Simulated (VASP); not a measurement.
# SbS4 (I-42m) in VASP: further runs, part 2 of 2

VASP 6.6.1. The steps go on from the part before.

### 4 Single point, r2SCAN (atoms taken out, then relaxed in part)

The input, POSCAR:

```
SbS4
1.0
   -2.1553087399      2.1553087399      6.3974260500
    2.1553087399     -2.1553087399      6.3974260500
    2.1553087399      2.1553087399     -6.3974260500
Sb S
1 4
Direct
    0.0000000000      0.0000000000      0.0000000000
    0.5935464337      0.1493004156      0.0000000000
    0.1493004156      0.5935464337      0.0000000000
    0.4064535663      0.4064535663      0.5557539819
    0.8506995844      0.8506995844      0.4442460181
```

The input, INCAR.step1:

```
SYSTEM = SbS4
  PREC = Accurate
  ENCUT = 520
  ISMEAR = 0
  SIGMA = 0.1
  LREAL = .False.
  LASPH = .True.
  NELM = 60
  NBANDS = 22
  GGA = PE
  ALGO = Normal
  EDIFF = 1E-4
  LWAVE = .True.
  LCHARG = .False.
```

The input, INCAR.step2:

```
SYSTEM = SbS4
  PREC = Accurate
  ENCUT = 520
  EDIFF = 1E-6
  ISMEAR = 0
  SIGMA = 0.1
  LREAL = .False.
  LASPH = .True.
  NELM = 60
  ALGO = Normal
  ISIF = 2
  LWAVE = .False.
  LCHARG = .True.
  METAGGA = R2SCAN
  LMIXTAU = .True.
  LELF = .True.
  LVHAR = .True.
  NBANDS = 22
  ISTART = 1
```

The input, KPOINTS:

```
regular mesh
0
Gamma
  10 10 10
  0 0 0
```

Potentials or basis: VASP PAW PBE potentials, release 64 (Sb, S).

Launch:

```
cat potpaw_PBE.64/Sb/POTCAR potpaw_PBE.64/S/POTCAR > POTCAR
cp INCAR.step1 INCAR
mpirun -np 1 vasp_std > vasp.out
cp INCAR.step2 INCAR
mpirun -np 1 vasp_std > vasp.out
```

OUTCAR:

```text
SYSTEM = SbS4
   PREC = Accurate
   ENCUT = 520
   EDIFF = 1E-6
   ISMEAR = 0
   LREAL = .False.
   LASPH = .True.
   NELM = 60
   ISIF = 2
   METAGGA = R2SCAN
   ISTART = 1

 ion  position               nearest neighbor table
   1  0.000  0.000  0.000-   5 2.36   3 2.36   2 2.36   4 2.36
   2  0.594  0.149  0.000-   1 2.36   3 2.71
   3  0.149  0.594  0.000-   1 2.36   2 2.71
   4  0.406  0.406  0.556-   1 2.36   5 2.71
   5  0.851  0.851  0.444-   1 2.36   4 2.71

  LATTYP: Found a body centered tetragonal cell.
 ALAT       =     4.3106174798
 C/A-ratio  =     2.9682179316

  Lattice vectors:

 A1 = (  -2.1553087399,   2.1553087399,   6.3974260500)
 A2 = (   2.1553087399,  -2.1553087399,   6.3974260500)
 A3 = (   2.1553087399,   2.1553087399,  -6.3974260500)

Analysis of symmetry for initial positions (statically):
=====================================================================
 Subroutine PRICEL returns:
 Original cell was already a primitive cell.

 Routine SETGRP: Setting up the symmetry group for a
 body centered tetragonal supercell.

 Subroutine GETGRP returns: Found  8 space group operations
 (whereof  8 operations were pure point group operations)
 out of a pool of 16 trial point group operations.

The static configuration has the point symmetry D_2d.

Analysis of symmetry for dynamics (positions and initial velocities):
=====================================================================
 Subroutine PRICEL returns:
 Original cell was already a primitive cell.

 Routine SETGRP: Setting up the symmetry group for a
 body centered tetragonal supercell.

 Subroutine GETGRP returns: Found  8 space group operations
 (whereof  8 operations were pure point group operations)
 out of a pool of 16 trial point group operations.

The dynamic configuration has the point symmetry D_2d.

 Subroutine INISYM returns: Found  8 space group operations
 (whereof  8 operations are pure point group operations),
 and found     1 'primitive' translations

----------------------------------------------------------------------------------------

                                     Primitive cell

  volume of cell :     118.8733

  direct lattice vectors                    reciprocal lattice vectors
    -2.155308740  2.155308740  6.397426050     0.000000000  0.231985326  0.078156433
     2.155308740 -2.155308740  6.397426050     0.231985326  0.000000000  0.078156433
     2.155308740  2.155308740 -6.397426050     0.231985326  0.231985326  0.000000000

  length of vectors
     7.086449858  7.086449858  7.086449858     0.244797098  0.244797098  0.328076794

  position of ions in fractional coordinates (direct lattice)
     0.000000000  0.000000000  0.000000000
     0.593546434  0.149300416  0.000000000
     0.149300416  0.593546434  0.000000000
     0.406453566  0.406453566  0.555753982
     0.850699584  0.850699584  0.444246018

  ion indices of the primitive-cell ions
   primitive index   ion index
                 1           1
                 2           2
                 3           3
                 4           4
                 5           5

----------------------------------------------------------------------------------------

 KPOINTS: regular mesh

Automatic generation of k-mesh.
 Grid dimensions read from file:
 generate k-points for:   10   10   10

 Generating k-lattice:

  Cartesian coordinates                     Fractional coordinates (reciprocal lattice)
     0.000000000  0.023198533  0.007815643     0.100000000  0.000000000 -0.000000000
     0.023198533  0.000000000  0.007815643     0.000000000  0.100000000 -0.000000000
     0.023198533  0.023198533  0.000000000     0.000000000  0.000000000  0.100000000

  Length of vectors
     0.024479710  0.024479710  0.032807679

  Shift w.r.t. Gamma in fractional coordinates (k-lattice)
     0.000000000  0.000000000  0.000000000

 Subroutine IBZKPT returns following result:
 ===========================================

 Found    102 irreducible k-points:

 Following reciprocal coordinates:
            Coordinates               Weight
  0.000000  0.000000  0.000000      1.000000
  0.100000  0.000000  0.000000      8.000000
  0.200000  0.000000  0.000000      8.000000
  0.300000  0.000000 -0.000000      8.000000
  0.400000  0.000000  0.000000      8.000000
  0.500000  0.000000 -0.000000      4.000000
[... 16 lines left out ...]
  0.300000  0.300000 -0.000000      8.000000
  0.400000  0.300000 -0.000000     16.000000
 [... further k-points ...]
   k-points           NKPTS =    102   k-points in BZ     NKDIM =    102   number of bands    NBANDS=     22
   number of dos      NEDOS =    301   number of ions     NIONS =      5
   total plane-waves  NPLWV = 157464
   dimension x,y,z NGX =    54 NGY =   54 NGZ =   54
   dimension x,y,z NGXF=   108 NGYF=  108 NGZF=  108
   ions per type =               1   4
   NGX,Y,Z   is equivalent  to a cutoff of  12.67, 12.67, 12.67 a.u.
   NGXF,Y,Z  is equivalent  to a cutoff of  25.34, 25.34, 25.34 a.u.
 SYSTEM =  SbS4
   PREC   = accura    normal or accurate (medium, high low for compatibility)
   ISTART =      1    job   : 0-new  1-cont  2-samecut
   ICHARG =      0    charge: 1-file 2-atom 10-const
   ISPIN  =      1    spin polarized calculation?
   LNONCOLLINEAR =      F non collinear calculations
   LSORBIT =      F    spin-orbit coupling
   LASPH  =      T    aspherical Exc in radial PAW
   ENCUT  =  520.0 eV  38.22 Ry    6.18 a.u.  13.18 13.18 13.18*2*pi/ulx,y,z
   NELM   =     60;   NELMIN=  2; NELMDL=  0     # of ELM steps
   EDIFF  = 0.1E-05   stopping-criterion for ELM
   LREAL  =      F    real-space projection
   EDIFFG = 0.1E-04   stopping-criterion for IOM
   NSW    =      0    number of steps for IOM
   IBRION =     -1    ionic relax: 0-MD 1-quasi-New 2-CG
   NFREE  =      0    steps in history (QN), initial steepest desc. (CG)
   ISIF   =      2    stress and relaxation
   ISYM   =      2    0-nonsym 1-usesym 2-fastsym
   POTIM  = 0.5000    time-step for ionic-motion
   TEBEG  =    0.0;   TEEND  =   0.0 temperature during run
   PSTRESS=    0.0 pullay stress
   NELECT =      29.0000    total number of electrons
   NUPDOWN=      -1.0000    fix difference up-down
   EMIN   =  10.00;   EMAX   =-10.00  energy-range for DOS
   EFERMI =   0.00;   METHOD = LEGACY
   ISMEAR =     0;   SIGMA  =   0.10  broadening in eV -4-tet -1-fermi 0-gaus
   EFERMI_NEDOS =   21; number of points for ismear=-14 and -15
   IALGO  =     38    algorithm
   IMIX   =      4    mixing-type and parameters
     AMIX     =   0.40;   BMIX     =  1.00
     AMIX_MAG =   1.60;   BMIX_MAG =  1.00
  volume/ion in A,a.u.               =      23.77       160.44
  Fermi-wavevector in a.u.,A,eV,Ry     =   1.022930  1.933058 14.236954  1.046387
  Thomas-Fermi vector in A             =   2.156636
   LORBIT       =      0    0 simple, 1 ext, 2 COOP (PROOUT), +10 PAW based schemes
   METAGGA = R2SCAN    functional components
   LHFCALC =     F    Hartree Fock is set to
   AEXX    =    0.0000 exact exchange contribution
   IVDW    =     0    specifies the selected vdW correction
   LEPSILON=     F    determine dielectric tensor
   LRPA    =     F    only Hartree local field effects (RPA)
 non-spin polarized calculation
 Gauss-broadening in eV      SIGMA  =   0.10
  energy-cutoff  :      520.00
  volume of cell :      118.87
 maximum number of plane-waves:      3228
 NGX is ok and might be reduce to    54
   NGX = 27   NGY = 27   NGZ = 27

 number of electron      29.0000000 magnetization

 Free energy of the ion-electron system (eV)
  ---------------------------------------------------
  ext. energy  EPLUGINS =         0.00000000
  ---------------------------------------------------
  free energy    TOTEN  =       -55.03844777 eV

  energy without entropy =      -55.01764339  energy(sigma->0) =      -55.02804558

 E-fermi :   4.0519     XC(G=0):  -9.7130

 val. band max:        4.0448372395   @ k =  -0.1000  -0.3000   0.1000
 cond. band min:       4.0529419805   @ k =  -0.4000   0.4000   0.0000
 fundamental gap:      0.0081047410
 Fermi energy:         4.0518841811

 k-point     1 :       0.0000    0.0000    0.0000
  band No.  band energies     occupation
      1     -11.5241      2.00000
      2      -9.9342      2.00000
      3      -7.7138      2.00000
      4      -7.7138      2.00000
      5      -5.1746      2.00000
      6      -1.4037      2.00000
[... 574 lines left out ...]
      6      -1.7550      2.00000
[... 14 lines left out ...]
     21      12.1440      0.00000
     22      12.3547      0.00000

 [... further k-points ...]
[... 5 lines left out ...]
  --------------------------------------------------------------------------------------
  -------------------------------------------------------------------------------------
  Total        0.0544472      0.0544472      0.0627704      0.0000000      0.0000000      0.0000000
  in kB        0.7338414      0.7338414      0.8460212      0.0000000      0.0000000      0.0000000
  external PRESSURE =       0.7712346 kB  Pullay stress =       0.0000000 kB

 VOLUME and BASIS-vectors are now :
 -----------------------------------------------------------------------------
  energy-cutoff  :      520.00
  volume of cell :      118.87
      direct lattice vectors                 reciprocal lattice vectors
    -2.155308740  2.155308740  6.397426050     0.000000000  0.231985326  0.078156433
     2.155308740 -2.155308740  6.397426050     0.231985326  0.000000000  0.078156433
     2.155308740  2.155308740 -6.397426050     0.231985326  0.231985326  0.000000000

 POSITION                                       TOTAL-FORCE (eV/Angst)
 -----------------------------------------------------------------------------------
      0.00000      0.00000      0.00000         0.000000      0.000000      0.000000
     -0.95749      0.95749      4.75231         0.008822     -0.008822     -0.013239
      0.95749     -0.95749      4.75231        -0.008822      0.008822     -0.013239
      1.19782      1.19782      1.64512         0.008822      0.008822      0.013239
      0.95749      0.95749      8.04254        -0.008822     -0.008822      0.013239
 -----------------------------------------------------------------------------------
    total drift:                               -0.000001     -0.000001     -0.000001

  FREE ENERGIE OF THE ION-ELECTRON SYSTEM (eV)
  ---------------------------------------------------
  free  energy   TOTEN  =       -55.0384477657 eV

  energy  without entropy=      -55.0176433926  energy(sigma->0) =      -55.02804558
```

It took 19 min on 1 thread of Intel Xeon 6975P-C (Granite Rapids), shared host; peak memory 0.56 GiB.

Results:

```
Free energy            : -55.0384 eV
Pressure               : 0.1 GPa
Largest force          : 0.018 eV/Å
Band gap on the k mesh : zero (an odd number of electrons rules out a gap without spin polarisation)
```

Forces in eV/Å, atoms in the order of the input:
```
Sb   0.000  0.000  0.000
S    0.009 -0.009 -0.013
S   -0.009  0.009 -0.013
S    0.009  0.009  0.013
S   -0.009 -0.009  0.013
```

Caveat: the cell differs from its parent crystal (atoms taken out, then relaxed in part); the PAW data sets were made with another functional, which shifts forces and pressure a little; spin-orbit coupling is left out, which moves the levels of the heavy elements; an odd number of electrons without spin polarisation forces a metal; a magnetic or distorted state may lie lower.

### 5 Single point, r2SCAN (atoms taken out, then relaxed in part)

POSCAR is that of step 4.

INCAR.step1 is that of step 4.

INCAR.step2 is that of step 4.

KPOINTS is that of step 4.

Potentials or basis: VASP PAW PBE potentials, release 64 (Sb, S).

Launch:

```
cat potpaw_PBE.64/Sb/POTCAR potpaw_PBE.64/S/POTCAR > POTCAR
cp INCAR.step1 INCAR
mpirun -np 1 vasp_std > vasp.out
cp INCAR.step2 INCAR
mpirun -np 1 vasp_std > vasp.out
```

OUTCAR:

```text
SYSTEM = SbS4
   PREC = Accurate
   ENCUT = 520
   EDIFF = 1E-6
   ISMEAR = 0
   LREAL = .False.
   LASPH = .True.
   NELM = 60
   ISIF = 2
   METAGGA = R2SCAN
   ISTART = 1

 ion  position               nearest neighbor table
   1  0.000  0.000  0.000-   5 2.36   3 2.36   2 2.36   4 2.36
   2  0.594  0.149  0.000-   1 2.36   3 2.71
   3  0.149  0.594  0.000-   1 2.36   2 2.71
   4  0.406  0.406  0.556-   1 2.36   5 2.71
   5  0.851  0.851  0.444-   1 2.36   4 2.71

  LATTYP: Found a body centered tetragonal cell.
[... 803 lines left out ...]
  --------------------------------------------------------------------------------------
  -------------------------------------------------------------------------------------
  Total        0.0544472      0.0544472      0.0627704      0.0000000      0.0000000      0.0000000
  in kB        0.7338414      0.7338414      0.8460212      0.0000000      0.0000000      0.0000000
  external PRESSURE =       0.7712346 kB  Pullay stress =       0.0000000 kB

 VOLUME and BASIS-vectors are now :
 -----------------------------------------------------------------------------
  energy-cutoff  :      520.00
  volume of cell :      118.87
      direct lattice vectors                 reciprocal lattice vectors
    -2.155308740  2.155308740  6.397426050     0.000000000  0.231985326  0.078156433
     2.155308740 -2.155308740  6.397426050     0.231985326  0.000000000  0.078156433
     2.155308740  2.155308740 -6.397426050     0.231985326  0.231985326  0.000000000

 POSITION                                       TOTAL-FORCE (eV/Angst)
 -----------------------------------------------------------------------------------
      0.00000      0.00000      0.00000         0.000000      0.000000      0.000000
     -0.95749      0.95749      4.75231         0.008822     -0.008822     -0.013239
      0.95749     -0.95749      4.75231        -0.008822      0.008822     -0.013239
      1.19782      1.19782      1.64512         0.008822      0.008822      0.013239
      0.95749      0.95749      8.04254        -0.008822     -0.008822      0.013239
 -----------------------------------------------------------------------------------
    total drift:                               -0.000001     -0.000001     -0.000001

  FREE ENERGIE OF THE ION-ELECTRON SYSTEM (eV)
  ---------------------------------------------------
  free  energy   TOTEN  =       -55.0384477657 eV

  energy  without entropy=      -55.0176433926  energy(sigma->0) =      -55.02804558
```

OSZICAR.step1:

```text
N       E                     dE             d eps       ncg     rms          rms(c)
DAV:   1     0.154177702188E+03    0.15418E+03   -0.11474E+04  4488   0.108E+03
DAV:   2    -0.605910459684E+01   -0.16024E+03   -0.15445E+03  6042   0.192E+02
DAV:   3    -0.182417721963E+02   -0.12183E+02   -0.12000E+02  5578   0.588E+01
DAV:   4    -0.184470237412E+02   -0.20525E+00   -0.20483E+00  5670   0.907E+00
DAV:   5    -0.184518364403E+02   -0.48127E-02   -0.48116E-02  5780   0.136E+00    0.134E+01
DAV:   6    -0.179356496462E+02    0.51619E+00   -0.59900E-01  5046   0.419E+00    0.911E+00
DAV:   7    -0.178929160570E+02    0.42734E-01   -0.43618E-01  5634   0.290E+00    0.117E+00
DAV:   8    -0.178839758551E+02    0.89402E-02   -0.43388E-02  5250   0.119E+00    0.903E-01
DAV:   9    -0.178842540886E+02   -0.27823E-03   -0.67018E-03  5592   0.427E-01    0.188E-01
DAV:  10    -0.178842156838E+02    0.38405E-04   -0.30601E-04  4872   0.100E-01
   1 F= -.17884216E+02 E0= -.17873675E+02  d E =-.210819E-01
```

Wall time 24 min (1 thread of Intel Xeon 6975P-C (Granite Rapids), shared host); peak memory 0.56 GiB.

What came out:

* Free energy: -55.0384 eV
* Pressure: 0.1 GPa
* Largest force: 0.018 eV/Å
* Band gap on the k mesh: zero (an odd number of electrons rules out a gap without spin polarisation)

Forces on the atoms (eV/Å):
```
Sb   0.000  0.000  0.000
S    0.009 -0.009 -0.013
S   -0.009  0.009 -0.013
S    0.009  0.009  0.013
S   -0.009 -0.009  0.013
```

Levels at points of the mesh, in eV from the Fermi level:
```tsv
k point	band 12	band 13	band 14	band 15	band 16	band 17
(0.00, 0.00, 0.00)	-1.47	-0.04	-0.04	0.73	0.73	0.75
(0.50, 0.00, 0.00)	-2.06	-1.79	-1.68	-1.10	-1.02	2.69
(0.50, 0.50, 0.00)	-2.36	0.93	0.94	0.97	1.23	1.28
(0.50, 0.50, 0.50)	-2.82	0.18	0.18	0.49	0.49	1.05
```

Caveat: the cell differs from its parent crystal (atoms taken out, then relaxed in part); the PAW data sets were made with another functional, which shifts forces and pressure a little; spin-orbit coupling is left out, which moves the levels of the heavy elements; an odd number of electrons without spin polarisation forces a metal; a magnetic or distorted state may lie lower.

The gap in the log of VASP goes by the Fermi energy; the results here count the filled bands.